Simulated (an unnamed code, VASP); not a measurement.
One calculation of Al2Cu, two programs

```
Al Cu
1.0
     4.08417    0.00000    0.03574
     0.00000    4.08417    0.00000
     0.02491    0.00000    2.84639
Al Cu
2 1
Direct
  0.50000 0.00000 0.50000
  0.00000 0.50000 0.50000
  0.00000 0.00000 0.00000
```

Change from the starting cell: strain +0.0175 x Voigt [0, 0, 0, 0, 1, 0], atoms carried along.

Alike in both runs: task single point; functional PBEsol; k mesh 12 × 12 × 16; occupations gaussian, width 0.15 eV; no spin polarisation.

```csv
,VASP,unnamed code
version,VASP 6.6.1,unnamed code
potentials or method,"VASP PAW PBE potentials, release 64 (Al, Cu)","scalar-relativistic, plane waves, PAW"
plane-wave cutoff (eV),520,420
valence electrons in the cell,17,25
```

|  | VASP | unnamed code | unnamed code less VASP |
| --- | --- | --- | --- |
| gap on the k mesh at the Fermi level (eV) | none | none | - |
| pressure (GPa) | 0.1 | 0.1 | +0.03 |
| traceless stress, the component that is largest in VASP (GPa) | -1.07 | -1.05 | +0.015 |

VASP's potentials were made for PBE, not for PBEsol. A gap of «none» marks a metal or a gap that the smearing closes. With one functional, cell and mesh, what is left measures potentials, basis and numerics. VASP's potentials hold 17 valence electrons a cell and the unnamed code's 25, so a difference there can come from the potentials and not from the codes.

Run times:

- unnamed code: 28 s of wall time on 1 thread of an Arm Neoverse V2, started by `dft run input.yaml --threads 1 --pin off --max-ram 2560MiB --backend cpu --events-out ev --progress --plain --runs-dir out`.

Each run was timed once on a shared host, so it is rough. A time includes anything else that the run computed. The unnamed code was a development build.
